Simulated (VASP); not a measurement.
## BaF2: single point with PBE

The system is BaF2.

```xyz
3
Lattice="0.0000 3.1226 3.1226 3.1226 0.0000 3.1226 3.1226 3.1226 0.0000" Properties=species:S:1:pos:R:3 pbc="T T T"
Ba    0.0000    0.0000    0.0000
F     1.5613    1.5613    1.5613
F     4.6840    4.6840    4.6840
```

```yaml
Program: VASP 6.6.1
Task: single point
Functional: PBE
Potentials_or_basis: VASP PAW PBE potentials, release 64 (Ba_sv, F)
Cutoff: 600 eV
k_mesh: 6 × 6 × 6
Occupations: gaussian, width 0.05 eV
Spin: no spin polarisation
Dipole_correction: no
Further_INCAR_settings: ALGO = Normal; EDIFF = 1e-06; NBANDS = 19
```

```yaml
Pressure: 0.9 GPa
Band_gap_on_the_k_mesh: 6.68 eV (least direct gap 6.74 eV)
```

Levels at points of the mesh, in eV from the valence-band top:
| k point | band 9 | band 10 | band 11 | band 12 | band 13 | band 14 | band 15 | band 16 |
| --- | --- | --- | --- | --- | --- | --- | --- | --- |
| (0.00, 0.00, 0.00) | -1.42 | -0.06 | -0.06 | -0.06 | 6.68 | 9.11 | 9.11 | 11.22 |
| (0.50, 0.00, 0.00) | -0.63 | -0.34 | -0.16 | -0.16 | 8.98 | 9.10 | 9.10 | 9.71 |
| (0.50, 0.50, 0.00) | -0.33 | -0.32 | -0.32 | -0.10 | 7.21 | 8.90 | 10.54 | 11.78 |

It took 25 s on 1 thread of Oxide Virtual Turin-like Processor, on a shared host, peak memory 0.17 GiB.

Caveat: spin-orbit coupling is left out, which moves the levels of the heavy elements. A k mesh can miss the band edges.
